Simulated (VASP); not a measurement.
# GaS (P6_3/mmc) in VASP: single point with LDA

Aim: the single point of GaS with LDA.

All numbers are computed with VASP 6.6.1; they aren't measurements. Logs are shortened: lines on timing, memory, paths and dates and some standing lists are left out, and cuts for length are marked.

**1. The cell of the first run**

The structure is hexagonal, space group P6_3/mmc (No. 194). The conventional cell has a = 3.585 Å, b = 3.585 Å, c = 15.500 Å, α = 90.00°, β = 90.00°, γ = 120.00°. Ga (site symmetry 3m) has 3 S at 2.34 Å and 1 Ga at 2.48 Å within 3.1 Å. S (site symmetry 3m) has 3 Ga at 2.34 Å within 3.1 Å.

**2. Single point, LDA**

The input, INCAR:

```
SYSTEM = GaS
  ALGO = Normal
  EDIFF = 1E-6
  EFERMI = MIDGAP
  ENCUT = 400
  GGA = CA
  GGA_COMPAT = .FALSE.
  ISIF = 2
  ISMEAR = 0
  LASPH = .TRUE.
  LCHARG = .FALSE.
  LREAL = .FALSE.
  LWAVE = .FALSE.
  NELM = 120
  PREC = Accurate
  SIGMA = 0.03
```

The input, KPOINTS:

```
k-points
0
Gamma
  8 8 2
```

The input, POSCAR:

```
GaS
1.0
    3.5850000000      0.0000000000      0.0000000000
   -1.7925000000      3.1047010726      0.0000000000
    0.0000000000      0.0000000000     15.5000000000
Ga S
4 4
Direct
    0.6666666667      0.3333333333      0.8300000000
    0.3333333333      0.6666666667      0.3300000000
    0.6666666667      0.3333333333      0.6700000000
    0.3333333333      0.6666666667      0.1700000000
    0.6666666667      0.3333333333      0.4000000000
    0.3333333333      0.6666666667      0.9000000000
    0.6666666667      0.3333333333      0.1000000000
    0.3333333333      0.6666666667      0.6000000000
```

Potentials or basis: VASP PAW LDA potentials, release 64 (Ga_d, S).

Command:

```sh
$ cat potpaw_LDA.64/Ga_d/POTCAR potpaw_LDA.64/S/POTCAR > POTCAR
$ mpirun -np 1 vasp_std > vasp.out
```

OUTCAR:

```text
SYSTEM = GaS
   EDIFF = 1E-6
   EFERMI = MIDGAP
   ENCUT = 400
   GGA = CA
   ISIF = 2
   ISMEAR = 0
   LASPH = .TRUE.
   LREAL = .FALSE.
   NELM = 120
   PREC = Accurate

 Found     20 irreducible k-points:

 Following reciprocal coordinates:
            Coordinates               Weight
  0.000000  0.000000  0.000000      1.000000
  0.125000  0.000000  0.000000      6.000000
  0.250000  0.000000  0.000000      6.000000
  0.375000  0.000000  0.000000      6.000000
  0.500000  0.000000  0.000000      3.000000
  0.125000  0.125000  0.000000      6.000000
   k-points           NKPTS =     20   k-points in BZ     NKDIM =     20   number of bands    NBANDS=     45
   number of dos      NEDOS =    301   number of ions     NIONS =      8
   total plane-waves  NPLWV =  62208
   dimension x,y,z NGX =    24 NGY =   24 NGZ =  108
   dimension x,y,z NGXF=    48 NGYF=   48 NGZF=  216
   ions per type =               4   4
   NGX,Y,Z   is equivalent  to a cutoff of  11.13, 11.13, 11.58 a.u.
   NGXF,Y,Z  is equivalent  to a cutoff of  22.26, 22.26, 23.17 a.u.
 SYSTEM =  GaS
   PREC   = accura    normal or accurate (medium, high low for compatibility)
   ISTART =      0    job   : 0-new  1-cont  2-samecut
   ICHARG =      2    charge: 1-file 2-atom 10-const
   ISPIN  =      1    spin polarized calculation?
   LNONCOLLINEAR =      F non collinear calculations
   LSORBIT =      F    spin-orbit coupling
   LASPH  =      T    aspherical Exc in radial PAW
   ENCUT  =  400.0 eV  29.40 Ry    5.42 a.u.   5.85  5.85 25.28*2*pi/ulx,y,z
   NELM   =    120;   NELMIN=  2; NELMDL= -5     # of ELM steps
   EDIFF  = 0.1E-05   stopping-criterion for ELM
   LREAL  =      F    real-space projection
   EDIFFG = 0.1E-04   stopping-criterion for IOM
   NSW    =      0    number of steps for IOM
   IBRION =     -1    ionic relax: 0-MD 1-quasi-New 2-CG
   NFREE  =      0    steps in history (QN), initial steepest desc. (CG)
   ISIF   =      2    stress and relaxation
   ISYM   =      2    0-nonsym 1-usesym 2-fastsym
   POTIM  = 0.5000    time-step for ionic-motion
   TEBEG  =    0.0;   TEEND  =   0.0 temperature during run

   SCALEE = 1.0000    scale energy and forces
   PSTRESS=    0.0 pullay stress
   NELECT =      76.0000    total number of electrons
   NUPDOWN=      -1.0000    fix difference up-down
   EMIN   =  10.00;   EMAX   =-10.00  energy-range for DOS
   EFERMI =   0.00;   METHOD = MIDGAP
   ISMEAR =     0;   SIGMA  =   0.03  broadening in eV -4-tet -1-fermi 0-gaus
   EFERMI_NEDOS =   21; number of points for ismear=-14 and -15
   IALGO  =     38    algorithm
   IMIX   =      4    mixing-type and parameters
     AMIX     =   0.40;   BMIX     =  1.00
     AMIX_MAG =   1.60;   BMIX_MAG =  1.00
  volume/ion in A,a.u.               =      21.57       145.53
  Fermi-wavevector in a.u.,A,eV,Ry     =   1.245659  2.353954 21.111700  1.551666
  Thomas-Fermi vector in A             =   2.379871
   LORBIT       =      0    0 simple, 1 ext, 2 COOP (PROOUT), +10 PAW based schemes
   GGA     = CA    functional components
   LHFCALC =     F    Hartree Fock is set to
   AEXX    =    0.0000 exact exchange contribution
   IVDW    =     0    specifies the selected vdW correction
   LEPSILON=     F    determine dielectric tensor
   LRPA    =     F    only Hartree local field effects (RPA)

   CSHIFT  =0.1000    complex shift for real part using Kramers Kronig

   OMEGAMAX=  -1.0    maximum frequency
 non-spin polarized calculation
 Gauss-broadening in eV      SIGMA  =   0.03
  energy-cutoff  :      400.00
  volume of cell :      172.52
 maximum number of plane-waves:      3170
 NGX is ok and might be reduce to    24
   NGX = 11   NGY = 11   NGZ = 51

 number of electron      75.9999972 magnetization

 Free energy of the ion-electron system (eV)
  ---------------------------------------------------
  ext. energy  EPLUGINS =         0.00000000
  ---------------------------------------------------
  free energy    TOTEN  =       -38.28931991 eV

  energy without entropy =      -38.28931991  energy(sigma->0) =      -38.28931991

 E-fermi :   4.4987     XC(G=0):  -9.8937

 val. band max:        3.7827666596   @ k =   0.0000   0.0000   0.0000
 cond. band min:       5.2146879971   @ k =   0.0000   0.0000   0.0000
 fundamental gap:      1.4319213375
 Fermi energy:         4.4987273284

 k-point     1 :       0.0000    0.0000    0.0000
  band No.  band energies     occupation
      1     -11.3122      2.00000
      2     -11.3102      2.00000
      3     -11.1996      2.00000
      4     -11.1996      2.00000
      5     -11.1995      2.00000
      6     -11.1995      2.00000
[... 37 lines left out ...]
     44       8.3458      0.00000
     45       8.4356      0.00000

 k-point     2 :       0.1250    0.0000    0.0000
  band No.  band energies     occupation
      1     -11.3299      2.00000
      2     -11.3249      2.00000
      3     -11.2301      2.00000
      4     -11.2272      2.00000
      5     -11.2267      2.00000
      6     -11.2173      2.00000
[... 37 lines left out ...]
     44       8.1043      0.00000
     45       8.6355      0.00000

 k-point     3 :       0.2500    0.0000    0.0000
  band No.  band energies     occupation
      1     -11.3910      2.00000
      2     -11.3820      2.00000
      3     -11.3197      2.00000
      4     -11.3082      2.00000
      5     -11.2437      2.00000
      6     -11.2417      2.00000
[... 37 lines left out ...]
     44       8.5003      0.00000
     45       8.7698      0.00000

 k-point     4 :       0.3750    0.0000    0.0000
  band No.  band energies     occupation
      1     -11.4453      2.00000
      2     -11.4387      2.00000
      3     -11.3781      2.00000
      4     -11.3705      2.00000
      5     -11.2393      2.00000
      6     -11.2381      2.00000
[... 37 lines left out ...]
     44       7.9246      0.00000
     45       8.1730      0.00000

 k-point     5 :       0.5000    0.0000    0.0000
  band No.  band energies     occupation
      1     -11.4645      2.00000
      2     -11.4605      2.00000
      3     -11.3972      2.00000
      4     -11.3925      2.00000
      5     -11.2366      2.00000
      6     -11.2357      2.00000
[... 37 lines left out ...]
     44       7.6241      0.00000
     45       7.6657      0.00000

 k-point     6 :       0.1250    0.1250    0.0000
  band No.  band energies     occupation
      1     -11.3715      2.00000
      2     -11.3629      2.00000
      3     -11.2967      2.00000
      4     -11.2848      2.00000
      5     -11.2437      2.00000
      6     -11.2412      2.00000
[... 37 lines left out ...]
     44       8.1093      0.00000
     45       8.6533      0.00000

 [... further k-points ...]
[... 5 lines left out ...]
  --------------------------------------------------------------------------------------
  -------------------------------------------------------------------------------------
  Total       -3.1008057     -3.1008057     -3.7061349      0.0000000      0.0000000      0.0000000
  in kB      -28.7968170    -28.7968170    -34.4184381      0.0000000      0.0000000      0.0000000
  external PRESSURE =     -30.6706907 kB  Pullay stress =       0.0000000 kB

 VOLUME and BASIS-vectors are now :
 -----------------------------------------------------------------------------
  energy-cutoff  :      400.00
  volume of cell :      172.52
      direct lattice vectors                 reciprocal lattice vectors
     3.585000000  0.000000000  0.000000000     0.278940028  0.161046100  0.000000000
    -1.792500000  3.104701073  0.000000000     0.000000000  0.322092200  0.000000000
     0.000000000  0.000000000 15.500000000     0.000000000  0.000000000  0.064516129

 POSITION                                       TOTAL-FORCE (eV/Angst)
 -----------------------------------------------------------------------------------
      1.79250      1.03490     12.86500         0.000000      0.000000     -0.169232
     -0.00000      2.06980      5.11500         0.000000     -0.000000     -0.169232
      1.79250      1.03490     10.38500         0.000000      0.000000      0.169232
     -0.00000      2.06980      2.63500         0.000000      0.000000      0.169232
      1.79250      1.03490      6.20000         0.000000     -0.000000     -0.243703
     -0.00000      2.06980     13.95000        -0.000000      0.000000     -0.243703
      1.79250      1.03490      1.55000        -0.000000      0.000000      0.243703
     -0.00000      2.06980      9.30000        -0.000000      0.000000      0.243703
 -----------------------------------------------------------------------------------
    total drift:                               -0.000000      0.000000      0.000000

  FREE ENERGIE OF THE ION-ELECTRON SYSTEM (eV)
  ---------------------------------------------------
  free  energy   TOTEN  =       -38.2893199054 eV

  energy  without entropy=      -38.2893199054  energy(sigma->0) =      -38.28931991
```

Run time: 63 s. Hardware: 1 thread of AMD EPYC 9R45 (Zen 5), shared host; peak memory 0.2 GiB.

Results:

```yaml
Free_energy: -38.2893 eV
Pressure: -3.1 GPa
Largest_force: 0.244 eV/Å
Band_gap_on_the_k_mesh: 1.43 eV
```

Forces in eV/Å, atoms in the order of the input:
```
Ga   0.000  0.000 -0.169
Ga   0.000  0.000 -0.169
Ga   0.000  0.000  0.169
Ga   0.000  0.000  0.169
S    0.000  0.000 -0.244
S    0.000  0.000 -0.244
S    0.000  0.000  0.244
S    0.000  0.000  0.244
```

Stress tensor (GPa, compression positive):
```
-2.88  0.00  0.00
 0.00 -2.88  0.00
 0.00  0.00 -3.44
```

Caveat: the cell stands under tension.
